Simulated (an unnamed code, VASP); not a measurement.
# BaCaTe2 in VASP and in the unnamed code

```
CELL_PARAMETERS angstrom
2.33993 1.35096 7.66784
-2.33993 1.35096 7.66784
0.00000 -2.70192 7.66784
ATOMIC_POSITIONS crystal
Ca 0.00000 0.00000 0.00000
Ba 0.50000 0.50000 0.50000
Te 0.25868 0.25868 0.25868
Te 0.74132 0.74132 0.74132
```

Change from the starting cell: hydrostatic strain -1.4%.

Alike in both runs: task single point; functional PBE; k mesh 6 × 6 × 6; occupations fermi-dirac, width 0.02 eV; no spin polarisation.

|  | VASP | unnamed code |
| --- | --- | --- |
| version | VASP 6.6.1 | unnamed code |
| potentials or method | VASP PAW PBE potentials, release 64 (Ca_sv, Ba_sv, Te) | plane waves, PAW |
| plane-wave cutoff (eV) | 520 | 420 |
| valence electrons in the cell | 32 | 52 |

```tsv
	VASP	unnamed code	unnamed code less VASP
gap on the k mesh at the Fermi level (eV)	1.31	1.38	+0.063
pressure (GPa)	1.9	1.7	-0.29
rms of the force components (eV/Å)	0.016	0.003	-0.0138
```

Atom by atom the forces differ by 0.019 eV/Å (rms over components). VASP's potentials hold 32 valence electrons a cell and the unnamed code's 52, so a difference there can come from the potentials and not from the codes.

Spin-orbit coupling is off throughout.

Time and hardware:

|  | VASP | unnamed code |
| --- | --- | --- |
| wall time | not given | 3.5 s |
| run on | 1 core | 4 threads |
| processor | Intel Xeon 6975P-C (Granite Rapids) | Arm Neoverse V1 |
| launch command | `mpirun -np 1 vasp_std > vasp.out` | `dft run input.yaml --threads 4 --pin off --max-ram 3686MiB --backend cpu --events-out ev --progress --plain --runs-dir out` |

Each run was timed once on a host shared with other jobs, which can slow it. A run may also have computed things that aren't shown. The unnamed code was a development build.
